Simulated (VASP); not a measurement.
# TaSe2 (v_r1.b) in VASP: single point with PBEsol+D3(BJ)

Aim: the single point of TaSe2 (v_r1.b) with PBEsol+D3(BJ).

Program: VASP 6.6.1. These are calculated values, not measurements. Logs are shortened: lines on timing, memory, paths and dates and some standing lists are left out, and cuts for length are marked.

**1. The cell of the first run**

The cell holds a slab with vacuum, 3 atoms: a = 3.421 Å, b = 3.421 Å, c = 25.180 Å, α = 90.00°, β = 90.00°, γ = 120.00°.

**2. Single point, PBEsol+D3(BJ)**

File INCAR:

```
PREC = Accurate ; ENCUT = 400
EDIFF = 1E-6 ; ISMEAR = 0
SIGMA = 0.04 ; LREAL = False
LASPH = True ; NELM = 120
ALGO = Normal ; ISIF = 2
LWAVE = False ; LCHARG = True
LDIPOL = True ; IDIPOL = 3
DIPOL = 0.5 0.5 0.629 ; GGA = PS
IVDW = 12 ; LELF = True
LVHAR = True ; LVACPOTAV = True
NBANDS = 18 ; GGA_COMPAT = False
NELMDL = -8
```

File KPOINTS:

```
Automatic mesh
0
Gamma
  12 12 1
```

File POSCAR:

```
TaSe2
1.0
    3.4211014305      0.0000000000      0.0000000000
   -1.7105507153      2.9627607477      0.0000000000
    0.0000000000      0.0000000000     25.1800000000
Se Ta
2 1
Direct
    0.3333333333      0.6666666667      0.5628679410
    0.3333333333      0.6666666667      0.6948090595
    0.0000000000      0.0000000000      0.6284312301
```

Potentials or basis: VASP PAW PBE potentials, release 64 (Se, Ta_pv).

Run with:

```console
cat potpaw_PBE.64/Se/POTCAR potpaw_PBE.64/Ta_pv/POTCAR > POTCAR
mpirun -np 1 vasp_std > vasp.out
```

OUTCAR:

```text
PREC = Accurate
   ENCUT = 400
   EDIFF = 1E-6
   ISMEAR = 0
   LREAL = False
   LASPH = True
   NELM = 120
   ISIF = 2
   GGA = PS
   IVDW = 12
   NELMDL = -8
 IVDW          = 12

 ion  position               nearest neighbor table
   1  0.333  0.667  0.563-   3 2.57   3 2.57   3 2.57
   2  0.333  0.667  0.695-   3 2.59   3 2.59   3 2.59
   3  0.000  0.000  0.628-   1 2.57   1 2.57   1 2.57   2 2.59   2 2.59   2 2.59

  LATTYP: Found a hexagonal cell.
 ALAT       =     3.4211014305
 C/A-ratio  =     7.3602027042

  Lattice vectors:

 A1 = (   3.4211014305,   0.0000000000,   0.0000000000)
 A2 = (  -1.7105507153,   2.9627607477,   0.0000000000)
 A3 = (   0.0000000000,   0.0000000000,  25.1800000000)

Analysis of symmetry for initial positions (statically):
=====================================================================
 Subroutine PRICEL returns:
 Original cell was already a primitive cell.

 Routine SETGRP: Setting up the symmetry group for a
 hexagonal supercell.

 Subroutine GETGRP returns: Found  6 space group operations
 (whereof  6 operations were pure point group operations)
 out of a pool of 24 trial point group operations.

The static configuration has the point symmetry C_3v.

Analysis of symmetry for dynamics (positions and initial velocities):
=====================================================================
 Subroutine PRICEL returns:
 Original cell was already a primitive cell.

 Routine SETGRP: Setting up the symmetry group for a
 hexagonal supercell.

 Subroutine GETGRP returns: Found  6 space group operations
 (whereof  6 operations were pure point group operations)
 out of a pool of 24 trial point group operations.

The dynamic configuration has the point symmetry C_3v.

 Subroutine INISYM returns: Found  6 space group operations
 (whereof  6 operations are pure point group operations),
 and found     1 'primitive' translations

----------------------------------------------------------------------------------------

                                     Primitive cell

  volume of cell :     255.2221

  direct lattice vectors                    reciprocal lattice vectors
     3.421101430  0.000000000  0.000000000     0.292303523  0.168761518  0.000000000
    -1.710550715  2.962760748  0.000000000     0.000000000  0.337523035  0.000000000
     0.000000000  0.000000000 25.180000000     0.000000000  0.000000000  0.039714059

  length of vectors
     3.421101430  3.421101430 25.180000000     0.337523035  0.337523035  0.039714059

  position of ions in fractional coordinates (direct lattice)
     0.333333333  0.666666667  0.562867941
     0.333333333  0.666666667  0.694809060
     0.000000000  0.000000000  0.628431230

  ion indices of the primitive-cell ions
   primitive index   ion index
                 1           1
                 2           2
                 3           3

----------------------------------------------------------------------------------------

 KPOINTS: Automatic mesh

Automatic generation of k-mesh.
 Grid dimensions read from file:
 generate k-points for:   12   12    1

 Generating k-lattice:

  Cartesian coordinates                     Fractional coordinates (reciprocal lattice)
     0.024358627  0.014063460  0.000000000     0.083333333  0.000000000  0.000000000
     0.000000000  0.028126920  0.000000000     0.000000000  0.083333333  0.000000000
     0.000000000  0.000000000  0.039714059     0.000000000  0.000000000  1.000000000

  Length of vectors
     0.028126920  0.028126920  0.039714059

  Shift w.r.t. Gamma in fractional coordinates (k-lattice)
     0.000000000  0.000000000  0.000000000

 Subroutine IBZKPT returns following result:
 ===========================================

 Found     19 irreducible k-points:

 Following reciprocal coordinates:
            Coordinates               Weight
  0.000000  0.000000  0.000000      1.000000
  0.083333 -0.000000  0.000000      6.000000
  0.166667 -0.000000  0.000000      6.000000
  0.250000  0.000000  0.000000      6.000000
  0.333333  0.000000  0.000000      6.000000
  0.416667  0.000000  0.000000      6.000000
[... 11 lines left out ...]
  0.333333  0.250000  0.000000     12.000000
  0.333333  0.333333  0.000000      2.000000
   k-points           NKPTS =     19   k-points in BZ     NKDIM =     19   number of bands    NBANDS=     18
   number of dos      NEDOS =    301   number of ions     NIONS =      3
   total plane-waves  NPLWV =  96768
   dimension x,y,z NGX =    24 NGY =   24 NGZ =  168
   dimension x,y,z NGXF=    48 NGYF=   48 NGZF=  336
   ions per type =               2   1
   NGX,Y,Z   is equivalent  to a cutoff of  11.66, 11.66, 11.09 a.u.
   NGXF,Y,Z  is equivalent  to a cutoff of  23.33, 23.33, 22.18 a.u.
 SYSTEM =  unknown system
   PREC   = accura    normal or accurate (medium, high low for compatibility)
   ISTART =      0    job   : 0-new  1-cont  2-samecut
   ICHARG =      2    charge: 1-file 2-atom 10-const
   ISPIN  =      1    spin polarized calculation?
   LNONCOLLINEAR =      F non collinear calculations
   LSORBIT =      F    spin-orbit coupling
   LASPH  =      T    aspherical Exc in radial PAW
   ENCUT  =  400.0 eV  29.40 Ry    5.42 a.u.   5.58  5.58 41.06*2*pi/ulx,y,z
   NELM   =    120;   NELMIN=  2; NELMDL= -8     # of ELM steps
   EDIFF  = 0.1E-05   stopping-criterion for ELM
   LREAL  =      F    real-space projection
   EDIFFG = 0.1E-04   stopping-criterion for IOM
   NSW    =      0    number of steps for IOM
   IBRION =     -1    ionic relax: 0-MD 1-quasi-New 2-CG
   NFREE  =      0    steps in history (QN), initial steepest desc. (CG)
   ISIF   =      2    stress and relaxation
   ISYM   =      2    0-nonsym 1-usesym 2-fastsym
   POTIM  = 0.5000    time-step for ionic-motion
   TEBEG  =    0.0;   TEEND  =   0.0 temperature during run
   PSTRESS=    0.0 pullay stress
   NELECT =      23.0000    total number of electrons
   NUPDOWN=      -1.0000    fix difference up-down
   EMIN   =  10.00;   EMAX   =-10.00  energy-range for DOS
   EFERMI =   0.00;   METHOD = LEGACY
   ISMEAR =     0;   SIGMA  =   0.04  broadening in eV -4-tet -1-fermi 0-gaus
   EFERMI_NEDOS =   21; number of points for ismear=-14 and -15
   IALGO  =     38    algorithm
   IMIX   =      4    mixing-type and parameters
     AMIX     =   0.40;   BMIX     =  1.00
     AMIX_MAG =   1.60;   BMIX_MAG =  1.00
  volume/ion in A,a.u.               =      85.07       574.11
  Fermi-wavevector in a.u.,A,eV,Ry     =   0.733970  1.387001  7.329612  0.538711
  Thomas-Fermi vector in A             =   1.826808
   LORBIT       =      0    0 simple, 1 ext, 2 COOP (PROOUT), +10 PAW based schemes
   GGA     = PS    functional components
   LHFCALC =     F    Hartree Fock is set to
   AEXX    =    0.0000 exact exchange contribution
   IVDW    =    12    specifies the selected vdW correction
   LEPSILON=     F    determine dielectric tensor
   LRPA    =     F    only Hartree local field effects (RPA)
 non-spin polarized calculation
 Gauss-broadening in eV      SIGMA  =   0.04
  energy-cutoff  :      400.00
  volume of cell :      255.22
 maximum number of plane-waves:      4727
 NGX is ok and might be reduce to    24
   NGX = 11   NGY = 11   NGZ = 83

 dipolmoment           0.000000      0.000000     -0.000098 electrons x Angstroem

 number of electron      22.9999999 magnetization

 dipolmoment           0.000000      0.000000      0.002011 electrons x Angstroem

 Free energy of the ion-electron system (eV)
  ---------------------------------------------------
  ext. energy  EPLUGINS =         0.00000000
  ---------------------------------------------------
  free energy    TOTEN  =       -22.67866360 eV

  energy without entropy =      -22.67676565  energy(sigma->0) =      -22.67771463

 E-fermi :  -3.0671     XC(G=0):  -3.0639

 val. band max:       -3.0953462697   @ k =   0.1667   0.1667   0.0000
 cond. band min:      -2.9399079108   @ k =   0.3333   0.1667   0.0000
 fundamental gap:      0.1554383589
 Fermi energy:        -3.0670791028

 k-point     1 :       0.0000    0.0000    0.0000
  band No.  band energies     occupation
      1     -37.5169      2.00000
      2     -37.4331      2.00000
      3     -37.4331      2.00000
      4     -17.1869      2.00000
      5     -15.9044      2.00000
      6      -8.5789      2.00000
[... 10 lines left out ...]
     17       1.2478      0.00000
     18       2.1652      0.00000

 k-point     2 :       0.0833   -0.0000    0.0000
  band No.  band energies     occupation
      1     -37.5138      2.00000
      2     -37.4487      2.00000
      3     -37.4367      2.00000
      4     -17.0947      2.00000
      5     -15.8653      2.00000
      6      -8.4580      2.00000
[... 10 lines left out ...]
     17       1.7457      0.00000
     18       2.2978      0.00000

 k-point     3 :       0.1667   -0.0000    0.0000
  band No.  band energies     occupation
      1     -37.5052      2.00000
      2     -37.4912      2.00000
      3     -37.4465      2.00000
      4     -16.8324      2.00000
      5     -15.7543      2.00000
      6      -8.1218      2.00000
[... 10 lines left out ...]
     17       2.3959      0.00000
     18       2.6606      0.00000

 k-point     4 :       0.2500    0.0000    0.0000
  band No.  band energies     occupation
      1     -37.5486      2.00000
      2     -37.4934      2.00000
      3     -37.4598      2.00000
      4     -16.4441      2.00000
      5     -15.5913      2.00000
      6      -7.7054      2.00000
[... 270 lines left out ...]
      4     -15.5313      2.00000
      5     -15.2038      2.00000
      6      -7.9620      2.00000
[... 10 lines left out ...]
     17       3.5060      0.00000
     18       4.5469      0.00000

 k-point    18 :       0.3333    0.2500    0.0000
  band No.  band energies     occupation
      1     -37.6226      2.00000
      2     -37.5518      2.00000
      3     -37.4655      2.00000
      4     -15.3388      2.00000
      5     -15.1192      2.00000
      6      -7.9771      2.00000
[... 10 lines left out ...]
     17       3.0306      0.00000
     18       4.3205      0.00000

 k-point    19 :       0.3333    0.3333    0.0000
  band No.  band energies     occupation
      1     -37.6063      2.00000
      2     -37.5776      2.00000
      3     -37.4639      2.00000
      4     -15.2699      2.00000
      5     -15.0855      2.00000
      6      -7.7502      2.00000
[... 10 lines left out ...]
     17       3.2746      0.00000
     18       3.6858      0.00000

------------------------ aborting loop because EDIFF is reached ----------------------------------------

 Edisp (eV)   -0.81493

 E8    (eV) :    -0.5728

  FORCE on cell =-STRESS in cart. coord.  units (eV):
  Direction    XX          YY          ZZ          XY          YZ          ZX
  --------------------------------------------------------------------------------------
  -------------------------------------------------------------------------------------
  Total      -0.63856    -0.63856     0.26236     0.00000     0.00000     0.00000
  in kB      -4.00860    -4.00860     1.64699     0.00000     0.00000     0.00000
  external pressure =       -2.12 kB  Pullay stress =        0.00 kB

 VOLUME and BASIS-vectors are now :
 -----------------------------------------------------------------------------
  energy-cutoff  :      400.00
  volume of cell :      255.22
      direct lattice vectors                 reciprocal lattice vectors
     3.421101430  0.000000000  0.000000000     0.292303523  0.168761518  0.000000000
    -1.710550715  2.962760748  0.000000000     0.000000000  0.337523035  0.000000000
     0.000000000  0.000000000 25.180000000     0.000000000  0.000000000  0.039714059

 POSITION                                       TOTAL-FORCE (eV/Angst)
 -----------------------------------------------------------------------------------
     -0.00000      1.97517     14.17301        -0.000000     -0.000000     -0.197196
     -0.00000      1.97517     17.49529         0.000000      0.000000     -0.020388
      0.00000      0.00000     15.82390        -0.000000     -0.000000      0.217584
 -----------------------------------------------------------------------------------
    total drift:                                0.000000     -0.000000      0.000476

  FREE ENERGIE OF THE ION-ELECTRON SYSTEM (eV)
  ---------------------------------------------------
  free  energy   TOTEN  =       -23.4935935184 eV

  energy  without entropy=      -23.4916955593  energy(sigma->0) =      -23.49264454

 vacuum level on the upper side and lower side of the slab         2.430         2.394
```

It took 85 s on 1 thread of Intel Xeon Platinum 8488C (Sapphire Rapids), shared host; peak memory 0.32 GiB.

What came out:

```
Free energy                : -23.4936 eV
Largest force              : 0.218 eV/Å
Dispersion energy per atom : -0.272 eV
```

Forces on the atoms (eV/Å):
```
Se   0.000  0.000 -0.197
Se   0.000  0.000 -0.020
Ta   0.000  0.000  0.218
```

Caveat: the PAW data sets were made with another functional, which shifts forces and pressure a little; spin-orbit coupling is left out, which moves the levels of the heavy elements.
